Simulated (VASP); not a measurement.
A run of VASP 6.6.1 is set up as follows.

File INCAR:

```
SYSTEM = ReB2
  PREC = Accurate
  ENCUT = 520
  EDIFF = 1E-6
  ISMEAR = 0
  SIGMA = 0.1
  LREAL = .False.
  LASPH = .True.
  NELM = 100
  ALGO = Normal
  ISIF = 2
  LWAVE = .False.
  LCHARG = .False.
  NBANDS = 22
```

KPOINTS

```
regular mesh
0
Gamma
  15 15 6
  0 0 0
```

Contents of POSCAR:

```
ReB2
1.0
    2.8727487330      0.0000000000      0.0000000000
   -1.4363743665      2.4878733815      0.0000000000
    0.0000000000      0.0000000000      7.4169800043
Re B
2 4
Direct
    0.3333333333      0.6666666667      0.2500000000
    0.6666666667      0.3333333333      0.7500000000
    0.3333333333      0.6666666667      0.5479042175
    0.6666666667      0.3333333333      0.0479042175
    0.3333333333      0.6666666667      0.9520957825
    0.6666666667      0.3333333333      0.4520957825
```

Potentials or basis: VASP PAW LDA potentials, release 64 (Re, B).

Run with:

```bash
$ cat potpaw_LDA.64/Re/POTCAR potpaw_LDA.64/B/POTCAR > POTCAR
$ mpirun -np 1 vasp_std > vasp.out
```

(1) Estimate the pressure.

(2) Estimate the band gap on the k mesh.

(3) Estimate the largest force.

Results:

(1) 2.7 GPa.

(2) zero (bands 13 and 14 overlap by 3.03 eV).

(3) 0.039 eV/Å.

Caveat: spin-orbit coupling is left out, which moves the levels of the heavy elements.

Time and hardware: the LDA single point behind this (6 atoms in its input) took 63 s (wall time) on one MPI rank of Intel Xeon 6975P-C (Granite Rapids). The host was shared, so the time is rough.
